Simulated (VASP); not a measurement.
The system is InSb.

```xyz
2
Lattice="0.0000 3.2166 3.2166 3.2166 0.0000 3.2166 3.2166 3.2166 0.0000" Properties=species:S:1:pos:R:3 pbc="T T T"
In    0.0000    0.0000    0.0000
Sb    1.6083    1.6083    1.6083
```

```yaml
Program: VASP 6.6.1
Task: relaxation of cell and atoms
Functional: PBE
Potentials_or_basis: VASP PAW PBE potentials, release 64 (In_d, Sb)
Cutoff: 600 eV
k_mesh: 6 × 6 × 6
Occupations: fermi-dirac, width 0.02 eV
Spin: no spin polarisation
```

At the start: pressure 4.4 GPa; volume 33.28 Å³/atom.

Problem. How do energy, volume and symmetry change on relaxing?

Solution. Over 3 steps the energy falls by 40.5 meV/atom and the volume is 36.54 Å³/atom (+9.8 %); space group F-43m (No. 216, to 0.1 Å) before and after.

Step by step:
```csv
step,energy change (eV),largest force (eV/Å),pressure (GPa),volume (Å³)
1,0.0000,0.0000,4.35,66.56
2,-0.0714,0.0000,-1.16,75.66
3,-0.0810,0.0000,0.02,73.08
```

Final structure:
```
In Sb
1.0
     0.00000    3.31829    3.31829
     3.31829    0.00000    3.31829
     3.31829    3.31829    0.00000
In Sb
1 1
Cartesian
  0.0000 0.0000 0.0000
  1.6591 1.6591 1.6591
```

The PBE cell relaxation behind this (2 atoms in its input) took 24 s (wall time) on one MPI rank of Intel Xeon 6975P-C (Granite Rapids). Command: `mpirun -np 1 vasp_std > vasp.out`. The host was shared with other jobs, which can slow a run.
